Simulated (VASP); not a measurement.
A run of VASP 6.6.1 is set up as follows.

The input INCAR:

```
SYSTEM = C
PREC = Accurate
ENCUT = 520
EDIFF = 1E-6
ISMEAR = 0
SIGMA = 0.05
LREAL = .False.
LASPH = .True.
NELM = 120
ALGO = Normal
ISIF = 2
LWAVE = .False.
LCHARG = .False.
LDIPOL = .True.
IDIPOL = 3
DIPOL = 0.5 0.5 0.500
GGA = PE
IVDW = 12
NBANDS = 16
GGA_COMPAT = .False.
NELMDL = -8
```

Contents of KPOINTS:

```
Automatic mesh
0
Gamma
  12 12 1
  0 0 0
```

POSCAR

```
C
1.0
    2.4560959400      0.0000000000      0.0000000000
   -1.2280479700      2.1270618200      0.0000000000
    0.0000000000      0.0000000000     21.5416202930
C
4
Direct
    0.0833794600      0.1667589200      0.4177958704
    0.4166205400      0.8332410800      0.4177958704
    0.5833794600      0.1667589200      0.5822041296
    0.9166205400      0.8332410800      0.5822041296
```

Potentials or basis: VASP PAW PBE potentials, release 64 (C).

Run with:

```console
$ cat potpaw_PBE.64/C/POTCAR > POTCAR
$ mpirun -np 1 vasp_std > vasp.out
```

Q: Estimate the dispersion energy per atom.

A: -0.116 eV.

Q: Predict the largest force.

A: 0.031 eV/Å.

Forces in eV/Å, atoms in the order of the input:
```
C    0.000 -0.025  0.018
C    0.000  0.025  0.018
C    0.000 -0.025 -0.018
C    0.000  0.025 -0.018
```

Cost: the PBE+D3(BJ) single point behind this (4 atoms in its input) took 3 min (wall time) on one MPI rank of Intel Xeon (Emerald Rapids). The host was shared with other jobs, which can slow a run.
